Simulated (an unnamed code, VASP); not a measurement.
# One calculation of PdRh2, two programs

INCAR

```
PREC = Accurate
ENCUT = 600
EDIFF = 1E-6
ISMEAR = 0
SIGMA = 0.1
LREAL = False
LASPH = True
NELM = 60
ALGO = Fast
ISIF = 3
LWAVE = False
LCHARG = False
GGA = PE
IBRION = 2
NSW = 100
EDIFFG = -0.01
```

Contents of KPOINTS:

```
Automatic mesh
0
Gamma
  14 14 14
```

File POSCAR:

```
PdRh2
1.0
    0.0000000000      2.9539125236      2.9539125236
    2.9539125236      0.0000000000      2.9539125236
    2.9539125236      2.9539125236      0.0000000000
Pd Rh
1 2
Direct
    0.0000000000      0.0000000000      0.0000000000
    0.2500000000      0.2500000000      0.2500000000
    0.7500000000      0.7500000000      0.7500000000
```

Input for the unnamed code:

```yaml
crystal:
  lattice:
    - [0.0, 2.9539125236, 2.9539125236]
    - [2.9539125236, 0.0, 2.9539125236]
    - [2.9539125236, 2.9539125236, 0.0]
  atoms:
    - { symbol: Pd, position: [0.0, 0.0, 0.0] }
    - { symbol: Rh, position: [0.25, 0.25, 0.25] }
    - { symbol: Rh, position: [0.75, 0.75, 0.75] }
basis:
  ecutwfc: 420
kpoints:
  mp_grid: { grid: [14, 14, 14] }
hamiltonian:
  xc: pbe
scf:
  occupations: { method: gaussian, width: 0.1 }
output:
  forces: true
  stress: true
  eigenvalues: true
relax:
  adjacent_minimum: "off"
  f_tol: 0.01
  max_steps: 80
  cell: { stress_tol: 0.05 }
```

Alike in both runs: task relaxation of cell and atoms; functional PBE; k mesh 14 × 14 × 14; occupations gaussian, width 0.1 eV; no spin polarisation.

|  | VASP | unnamed code |
| --- | --- | --- |
| version | VASP 6.6.1 | unnamed code |
| potentials or method | VASP PAW PBE potentials, release 64 (Pd, Rh_pv) | scalar-relativistic, plane waves, PAW |
| plane-wave cutoff (eV) | 600 | 420 |
| valence electrons in the cell | 40 | 52 |

VASP gave:

| Item | Value |
| --- | --- |
| gap on the k mesh at the Fermi level, each at its own relaxed structure (eV) | none |
| relaxed volume (Å³/atom) | 17.18 |
| relaxed length of the cell vector where the two differ most in proportion (Å) | 4.177 |

Which values does the unnamed code return?

gap on the k mesh at the Fermi level, each at its own relaxed structure (eV): none; relaxed volume (Å³/atom): 17.22; relaxed length of the cell vector where the two differ most in proportion (Å): 4.180.

A gap of «none» marks a metal or a gap that the smearing closes. VASP's potentials hold 40 valence electrons a cell and the unnamed code's 52, so a difference there can come from the potentials and not from the codes.

Noted on VASP's run: the relaxation stopped at its first step, so nothing moved.

Cost of the runs:

|  | unnamed code | VASP |
| --- | --- | --- |
| wall time | 36 s | not given |
| run on | 1 thread | 1 core |
| processor | Arm Neoverse V1 | AMD EPYC 9R45 (Zen 5) |
| launch command | `dft run input.yaml --threads 1 --pin off --max-ram 2560MiB --backend cpu --events-out ev --progress --plain --runs-dir out` | `mpirun -np 1 vasp_std > vasp.out` |

Each run was timed once on a host shared with other jobs, which can slow it. The unnamed code's time covers its whole relaxation, of 4 steps. The unnamed code was a development build. These times show the scale of the cost.
